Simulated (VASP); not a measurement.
Set up this calculation in VASP 6.6.1, as the native input.

- Task: single point
- Functional: LDA
- Potentials or basis: VASP PAW LDA potentials, release 64 (Mo_sv)
- Cutoff: 400 eV
- k mesh: 18 × 18 × 18
- Occupations: gaussian, width 0.1 eV
- Spin: no spin polarisation
- Dipole correction: no
- k mesh for the DOS: 27 × 27 × 27
- Occupations for the DOS: tetrahedron
- Further INCAR settings: ALGO = Normal; EDIFF = 1e-06

Crystal: Mo.

```
CELL_PARAMETERS angstrom
-1.55566 1.55566 1.55566
1.55566 -1.55566 1.55566
1.55566 1.55566 -1.55566
ATOMIC_POSITIONS crystal
Mo 0.00000 0.00000 0.00000
```

These files were run (other wordings do the same):

POSCAR

```
Mo
1.0
   -1.5556623095      1.5556623095      1.5556623095
    1.5556623095     -1.5556623095      1.5556623095
    1.5556623095      1.5556623095     -1.5556623095
Mo
1
Direct
    0.0000000000      0.0000000000      0.0000000000
```

INCAR.step1

```
SYSTEM = Mo
  PREC = Accurate
  ENCUT = 400
  EDIFF = 1E-6
  ISMEAR = 0
  SIGMA = 0.1
  LREAL = .False.
  LASPH = .True.
  NELM = 120
  ALGO = Normal
  ISIF = 2
  LWAVE = .False.
  LCHARG = .True.
  LMAXMIX = 4
  GGA = CA
  NBANDS = 13
  GGA_COMPAT = .False.
  NEDOS = 2001
  LORBIT = 11
```

KPOINTS.step1

```
Automatic mesh
0
Gamma
  18 18 18
  0 0 0
```

INCAR.step2

```
SYSTEM = Mo
  PREC = Accurate
  ENCUT = 400
  EDIFF = 1E-6
  ISMEAR = -5
  SIGMA = 0.1
  LREAL = .False.
  LASPH = .True.
  NELM = 120
  ALGO = Normal
  ISIF = 2
  LWAVE = .False.
  LCHARG = .False.
  LMAXMIX = 4
  GGA = CA
  LORBIT = 11
  NEDOS = 1001
  ICHARG = 11
  GGA_COMPAT = .False.
```

KPOINTS.step2

```
Automatic mesh
0
Gamma
  27 27 27
  0 0 0
```

Potentials or basis: VASP PAW LDA potentials, release 64 (Mo_sv).

Launch:

```bash
$ cat potpaw_LDA.64/Mo_sv/POTCAR > POTCAR
$ cp INCAR.step1 INCAR
$ cp KPOINTS.step1 KPOINTS
$ mpirun -np 1 vasp_std > vasp.out
$ cp INCAR.step2 INCAR
$ cp KPOINTS.step2 KPOINTS
$ mpirun -np 1 vasp_std > vasp.out
```

Results of the run:

| Item | Value |
| --- | --- |
| Valence electrons inside the program's atomic spheres | Mo 12.61 |

It took 41 s on 1 thread of Intel Xeon 8481C, on a shared host, peak memory 0.21 GiB.
